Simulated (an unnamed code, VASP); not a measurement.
**Two plane-wave programs on SnTe**

The input INCAR:

```
PREC     = Accurate       # precision mode
ENCUT    = 600            # plane-wave cutoff, eV
EDIFF    = 1E-7           # SCF threshold, eV
ISMEAR   = -1             # smearing method
SIGMA    = 0.1            # smearing width, eV
LREAL    = False          # projectors in reciprocal space
LASPH    = True           # aspherical terms in the spheres
NELM     = 80             # most SCF steps
ALGO     = Normal         # electronic algorithm
ISIF     = 3              # what is computed and relaxed
LWAVE    = False          # write WAVECAR
LCHARG   = False          # write CHGCAR
GGA      = PE             # functional
IBRION   = 2              # ionic algorithm
NSW      = 60             # ionic steps
EDIFFG   = -0.005         # ionic threshold
```

Contents of KPOINTS:

```
Automatic mesh
0
Gamma
  12 12 12
```

POSCAR

```
SnTe
1.0
    0.0000000000      2.8916353749      2.8916353749
    2.8916353749      0.0000000000      2.8916353749
    2.8916353749      2.8916353749      0.0000000000
Sn Te
1 1
Direct
    0.0000000000      0.0000000000      0.0000000000
    0.5000000000      0.5000000000      0.5000000000
```

Input for the unnamed code:

```yaml
crystal:
  lattice:
    - [0.0, 2.8916353749, 2.8916353749]
    - [2.8916353749, 0.0, 2.8916353749]
    - [2.8916353749, 2.8916353749, 0.0]
  atoms:
    - { symbol: Sn, position: [0.0, 0.0, 0.0] }
    - { symbol: Te, position: [0.5, 0.5, 0.5] }
kpoints:
  mp_grid: { grid: [12, 12, 12] }
scf:
  occupations: { method: fermi_dirac, width: 0.1 }
hamiltonian:
  xc: pbe
  pseudopotentials: { kind: paw }
output:
  forces: true
  stress: true
relax:
  f_tol: 0.005
  max_steps: 40
  cell: {}
```

Alike in both runs: task relaxation of cell and atoms; functional PBE; k mesh 12 × 12 × 12; occupations fermi-dirac, width 0.1 eV; no spin polarisation.

```csv
,VASP,unnamed code
version,VASP 6.6.1,unnamed code
potentials or method,"VASP PAW PBE potentials, release 64 (Sn_d, Te)","PAW with the unnamed code's default frozen-core files, scalar-relativistic"
plane-wave cutoff (eV),600,420
valence electrons in the cell,20,30
```

```csv
,VASP,unnamed code,unnamed code less VASP
relaxed volume (Å³/atom),32.89,32.89,+0.008
relaxed cell length with the largest relative difference (Å),4.531,4.531,+0.0004
```

VASP's potentials hold 20 valence electrons a cell and the unnamed code's 30, so a difference there can come from the potentials and not from the codes.

Neither program's run includes spin-orbit coupling. Noted on VASP's run: the volume moved by over 15 %.

How long it took:

|  | unnamed code | VASP |
| --- | --- | --- |
| wall time | 25 s | not given |
| run on | 1 thread | 1 core |
| processor | Arm Neoverse V2 | AMD EPYC 9R45 (Zen 5) |
| launch command | `dft run input.yaml --threads 1 --pin off --max-ram 3584MiB --backend cpu --events-out ev --progress --plain --runs-dir out` | `mpirun -np 1 vasp_std > vasp.out` |

Each run was timed once on a host shared with other jobs, which can slow it. The unnamed code's time covers its whole relaxation, of 8 steps. The unnamed code was a development build.
